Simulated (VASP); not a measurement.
# Pb (Fd-3m) in VASP: relaxation of cell and atoms with r2SCAN

Aim: the relaxation of cell and atoms of Pb with r2SCAN.

Program: VASP 6.6.1. These are calculated values, not measurements. Logs are shortened: lines on timing, memory, paths and dates and some standing lists are left out, and cuts for length are marked.

### 1 The cell of the first run

The structure is cubic, space group Fd-3m (No. 227). Conventional cell: a = 6.788 Å, b = 6.788 Å, c = 6.788 Å, α = 90.00°, β = 90.00°, γ = 90.00°. Within 3.9 Å of Pb (site symmetry -43m) lie 4 Pb at 2.94 Å.

This isn't the form of Pb at room conditions, which is fcc.

### 2 Relaxation of cell and atoms, r2SCAN

POSCAR

```
Pb
1.0
    0.0000000000      3.3938728618      3.3938728618
    3.3938728618      0.0000000000      3.3938728618
    3.3938728618      3.3938728618      0.0000000000
Pb
2
Direct
    0.0000000000      0.0000000000      0.0000000000
    0.2500000000      0.2500000000      0.2500000000
```

INCAR.step1

```
ALGO     = Normal         # electronic algorithm
EDIFF    = 1E-4           # SCF threshold, eV
ENCUT    = 600            # plane-wave cutoff, eV
GGA      = PE             # functional
ISMEAR   = 0              # smearing method
LASPH    = True           # aspherical terms in the spheres
LCHARG   = False          # write CHGCAR
LREAL    = False          # projectors in reciprocal space
LWAVE    = True           # write WAVECAR
NELM     = 100            # most SCF steps
PREC     = Accurate       # precision mode
SIGMA    = 0.1            # smearing width, eV
```

INCAR.step2

```
ALGO     = Normal         # electronic algorithm
EDIFF    = 1E-7           # SCF threshold, eV
EDIFFG   = -0.01          # ionic threshold
ENCUT    = 600            # plane-wave cutoff, eV
IBRION   = 2              # ionic algorithm
ISIF     = 3              # what is computed and relaxed
ISMEAR   = 0              # smearing method
ISTART   = 1            
LASPH    = True           # aspherical terms in the spheres
LCHARG   = False          # write CHGCAR
LMIXTAU  = True         
LREAL    = False          # projectors in reciprocal space
LWAVE    = False          # write WAVECAR
METAGGA  = R2SCAN         # meta-GGA
NELM     = 100            # most SCF steps
NSW      = 80             # ionic steps
PREC     = Accurate       # precision mode
SIGMA    = 0.1            # smearing width, eV
```

KPOINTS

```
k-points
0
Gamma
  12 12 12
```

Potentials or basis: VASP PAW PBE potentials, release 64 (Pb_d).

The run is started by

```sh
$ cat potpaw_PBE.64/Pb_d/POTCAR > POTCAR
$ cp INCAR.step1 INCAR
$ mpirun -np 1 vasp_std > vasp.out
$ cp INCAR.step2 INCAR
$ mpirun -np 1 vasp_std > vasp.out
```

OUTCAR:

```text
EDIFF = 1E-7
   EDIFFG = -0.01
   ENCUT = 600
   IBRION = 2
   ISIF = 3
   ISMEAR = 0
   ISTART = 1
   LASPH = True
   LREAL = False
   METAGGA = R2SCAN
   NELM = 100
   NSW = 80
   PREC = Accurate

 ion  position               nearest neighbor table
   1  0.000  0.000  0.000-   2 2.94   2 2.94   2 2.94   2 2.94
   2  0.250  0.250  0.250-   1 2.94   1 2.94   1 2.94   1 2.94

  LATTYP: Found a face centered cubic cell.
 ALAT       =     6.7877457236

  Lattice vectors:

 A1 = (   0.0000000000,   3.3938728618,   3.3938728618)
 A2 = (   3.3938728618,   0.0000000000,   3.3938728618)
 A3 = (   3.3938728618,   3.3938728618,   0.0000000000)

Analysis of symmetry for initial positions (statically):
=====================================================================
 Subroutine PRICEL returns:
 Original cell was already a primitive cell.

 Routine SETGRP: Setting up the symmetry group for a
 face centered cubic supercell.

 Subroutine GETGRP returns: Found 48 space group operations
 (whereof 24 operations were pure point group operations)
 out of a pool of 48 trial point group operations.

The static configuration has the point symmetry T_d .
 The point group associated with its full space group is O_h .

Analysis of symmetry for dynamics (positions and initial velocities):
=====================================================================
 Subroutine PRICEL returns:
 Original cell was already a primitive cell.

 Routine SETGRP: Setting up the symmetry group for a
 face centered cubic supercell.

 Subroutine GETGRP returns: Found 48 space group operations
 (whereof 24 operations were pure point group operations)
 out of a pool of 48 trial point group operations.

The dynamic configuration has the point symmetry T_d .
 The point group associated with its full space group is O_h .

 Subroutine INISYM returns: Found 48 space group operations
 (whereof 24 operations are pure point group operations),
 and found     1 'primitive' translations

----------------------------------------------------------------------------------------

                                     Primitive cell

  volume of cell :      78.1838

  direct lattice vectors                    reciprocal lattice vectors
     0.000000000  3.393872862  3.393872862    -0.147324317  0.147324317  0.147324317
     3.393872862  0.000000000  3.393872862     0.147324317 -0.147324317  0.147324317
     3.393872862  3.393872862  0.000000000     0.147324317  0.147324317 -0.147324317

  length of vectors
     4.799661030  4.799661030  4.799661030     0.255173202  0.255173202  0.255173202

  position of ions in fractional coordinates (direct lattice)
     0.000000000  0.000000000  0.000000000
     0.250000000  0.250000000  0.250000000

  ion indices of the primitive-cell ions
   primitive index   ion index
                 1           1
                 2           2

----------------------------------------------------------------------------------------

 KPOINTS: k-points

Automatic generation of k-mesh.
 Grid dimensions read from file:
 generate k-points for:   12   12   12

 Generating k-lattice:

  Cartesian coordinates                     Fractional coordinates (reciprocal lattice)
    -0.012277026  0.012277026  0.012277026     0.083333333  0.000000000  0.000000000
     0.012277026 -0.012277026  0.012277026     0.000000000  0.083333333  0.000000000
     0.012277026  0.012277026 -0.012277026     0.000000000  0.000000000  0.083333333

  Length of vectors
     0.021264433  0.021264433  0.021264433

  Shift w.r.t. Gamma in fractional coordinates (k-lattice)
     0.000000000  0.000000000  0.000000000

 Subroutine IBZKPT returns following result:
 ===========================================

 Found     72 irreducible k-points:

 Following reciprocal coordinates:
            Coordinates               Weight
  0.000000  0.000000  0.000000      1.000000
  0.083333  0.000000  0.000000      8.000000
  0.166667  0.000000  0.000000      8.000000
  0.250000  0.000000  0.000000      8.000000
  0.333333  0.000000  0.000000      8.000000
  0.416667  0.000000  0.000000      8.000000
[... 16 lines left out ...]
  0.500000  0.166667  0.000000     24.000000
 -0.416667  0.166667  0.000000     24.000000
 [... further k-points ...]
   k-points           NKPTS =     72   k-points in BZ     NKDIM =     72   number of bands    NBANDS=     18
   number of dos      NEDOS =    301   number of ions     NIONS =      2
   total plane-waves  NPLWV =  64000
   dimension x,y,z NGX =    40 NGY =   40 NGZ =   40
   dimension x,y,z NGXF=    80 NGYF=   80 NGZF=   80
   ions per type =               2
   NGX,Y,Z   is equivalent  to a cutoff of  13.85, 13.85, 13.85 a.u.
   NGXF,Y,Z  is equivalent  to a cutoff of  27.71, 27.71, 27.71 a.u.
 SYSTEM =  unknown system
   PREC   = accura    normal or accurate (medium, high low for compatibility)
   ISTART =      1    job   : 0-new  1-cont  2-samecut
   ICHARG =      0    charge: 1-file 2-atom 10-const
   ISPIN  =      1    spin polarized calculation?
   LNONCOLLINEAR =      F non collinear calculations
   LSORBIT =      F    spin-orbit coupling
   LASPH  =      T    aspherical Exc in radial PAW
   ENCUT  =  600.0 eV  44.10 Ry    6.64 a.u.   9.59  9.59  9.59*2*pi/ulx,y,z
   NELM   =    100;   NELMIN=  2; NELMDL=  0     # of ELM steps
   EDIFF  = 0.1E-06   stopping-criterion for ELM
   LREAL  =      F    real-space projection
   EDIFFG = -.1E-01   stopping-criterion for IOM
   NSW    =     80    number of steps for IOM
   IBRION =      2    ionic relax: 0-MD 1-quasi-New 2-CG
   NFREE  =      1    steps in history (QN), initial steepest desc. (CG)
   ISIF   =      3    stress and relaxation
   ISYM   =      2    0-nonsym 1-usesym 2-fastsym
   POTIM  = 0.5000    time-step for ionic-motion
   TEBEG  =    0.0;   TEEND  =   0.0 temperature during run
   PSTRESS=    0.0 pullay stress
   NELECT =      28.0000    total number of electrons
   NUPDOWN=      -1.0000    fix difference up-down
   EMIN   =  10.00;   EMAX   =-10.00  energy-range for DOS
   EFERMI =   0.00;   METHOD = LEGACY
   ISMEAR =     0;   SIGMA  =   0.10  broadening in eV -4-tet -1-fermi 0-gaus
   EFERMI_NEDOS =   21; number of points for ismear=-14 and -15
   IALGO  =     38    algorithm
   IMIX   =      4    mixing-type and parameters
     AMIX     =   0.40;   BMIX     =  1.00
     AMIX_MAG =   1.60;   BMIX_MAG =  1.00
  volume/ion in A,a.u.               =      39.09       263.81
  Fermi-wavevector in a.u.,A,eV,Ry     =   1.162578  2.196953 18.389452  1.351587
  Thomas-Fermi vector in A             =   2.299137
   LORBIT       =      0    0 simple, 1 ext, 2 COOP (PROOUT), +10 PAW based schemes
   METAGGA = R2SCAN    functional components
   LHFCALC =     F    Hartree Fock is set to
   AEXX    =    0.0000 exact exchange contribution
   IVDW    =     0    specifies the selected vdW correction
   LEPSILON=     F    determine dielectric tensor
   LRPA    =     F    only Hartree local field effects (RPA)
 conjugate gradient relaxation of ions
 non-spin polarized calculation
 Gauss-broadening in eV      SIGMA  =   0.10
  energy-cutoff  :      600.00
  volume of cell :       78.18
 maximum number of plane-waves:      2664
 NGX is ok and might be reduce to    40
   NGX = 19   NGY = 19   NGZ = 19

--------------------------------------- Ionic step        1  -------------------------------------------

 number of electron      28.0000001 magnetization

 Free energy of the ion-electron system (eV)
  ---------------------------------------------------
  ext. energy  EPLUGINS =         0.00000000
  ---------------------------------------------------
  free energy    TOTEN  =      -112.15907935 eV

  energy without entropy =     -112.15618882  energy(sigma->0) =     -112.15763408

------------------------ aborting loop because EDIFF is reached ----------------------------------------

  FORCE on cell =-STRESS in cart. coord.  units (eV):
  Direction    XX          YY          ZZ          XY          YZ          ZX
  --------------------------------------------------------------------------------------
  -------------------------------------------------------------------------------------
  Total        1.2484384      1.2484384      1.2484384      0.0000000     -0.0000000     -0.0000000
  in kB       25.5835602     25.5835602     25.5835602      0.0000000     -0.0000000     -0.0000000
  external PRESSURE =      25.5835602 kB  Pullay stress =       0.0000000 kB
[... 57 lines left out ...]
  energy  without entropy=     -112.1960623630  energy(sigma->0) =     -112.19799023

--------------------------------------- Ionic step        3  -------------------------------------------

 number of electron      28.0000000 magnetization

 Free energy of the ion-electron system (eV)
  ---------------------------------------------------
  ext. energy  EPLUGINS =         0.00000000
  ---------------------------------------------------
  free energy    TOTEN  =      -112.20227878 eV

  energy without entropy =     -112.19855615  energy(sigma->0) =     -112.20041746

 E-fermi :   3.9139     XC(G=0):  -8.9119

 val. band max:        3.9043690243   @ k =  -0.1667   0.0833   0.0000
 cond. band min:       3.9298989936   @ k =  -0.4167   0.0833   0.0000
 fundamental gap:      0.0255299693
 Fermi energy:         3.9138586473

 k-point     1 :       0.0000    0.0000    0.0000
  band No.  band energies     occupation
      1     -13.8109      2.00000
      2     -13.8109      2.00000
      3     -13.8109      2.00000
      4     -13.7339      2.00000
      5     -13.7339      2.00000
      6     -13.3122      2.00000
[... 10 lines left out ...]
     17       6.4509      0.00000
     18       6.4509      0.00000
[... 466 lines left out ...]
      2     -13.8704      2.00000
      3     -13.7424      2.00000
      4     -13.6277      2.00000
      5     -13.6125      2.00000
      6     -13.4416      2.00000
[... 10 lines left out ...]
     17       8.2391      0.00000
     18       9.6736      0.00000

 [... further k-points ...]

------------------------ aborting loop because EDIFF is reached ----------------------------------------

  FORCE on cell =-STRESS in cart. coord.  units (eV):
  Direction    XX          YY          ZZ          XY          YZ          ZX
  --------------------------------------------------------------------------------------
  -------------------------------------------------------------------------------------
  Total        0.0047092      0.0047092      0.0047092      0.0000000      0.0000000      0.0000000
  in kB        0.0898589      0.0898589      0.0898589      0.0000000      0.0000000      0.0000000
  external PRESSURE =       0.0898589 kB  Pullay stress =       0.0000000 kB
[... 17 lines left out ...]
  FREE ENERGIE OF THE ION-ELECTRON SYSTEM (eV)
  ---------------------------------------------------
  free  energy   TOTEN  =      -112.2022787779 eV

  energy  without entropy=     -112.1985561466  energy(sigma->0) =     -112.20041746

 reached required accuracy - stopping structural energy minimisation
```

Run time: 10 min. Hardware: 1 thread of Intel Xeon 6975P-C (Granite Rapids), shared host; peak memory 0.33 GiB.

What came out:

```
Free energy                           : -112.2023 eV
Relaxed volume                        : 41.98 Å³/atom
Relaxed cell                          : a = 4.915 Å, b = 4.915 Å, c = 4.915 Å, α = 60.00°, β = 60.00°, γ = 60.00°
Space group after relaxing (to 0.1 Å) : Fd-3m (No. 227)
Energy gained by relaxing             : 21.6 meV/atom
Ionic steps                           : 3
Pressure after relaxing               : 0.0 GPa
Band gap on the k mesh                : zero (bands 14 and 15 overlap by 1.15 eV)
```

Step by step:
| step | energy change (eV) | largest force (eV/Å) | pressure (GPa) | volume (Å³) |
| --- | --- | --- | --- | --- |
| 1 | 0.0000 | 0.0000 | 2.56 | 78.18 |
| 2 | -0.0408 | 0.0000 | -0.50 | 85.46 |
| 3 | -0.0432 | 0.0000 | 0.01 | 83.96 |

Final structure:
```
Pb
1.0
     0.00000    3.47554    3.47554
     3.47554    0.00000    3.47554
     3.47554    3.47554    0.00000
Pb
2
Direct
  0.00000 0.00000 0.00000
  0.25000 0.25000 0.25000
```

Caveat: the PAW data sets were made with another functional, which shifts forces and pressure a little; spin-orbit coupling is left out, which moves the levels of the heavy elements.

The gap in the log of VASP goes by the Fermi energy; the results here count the filled bands.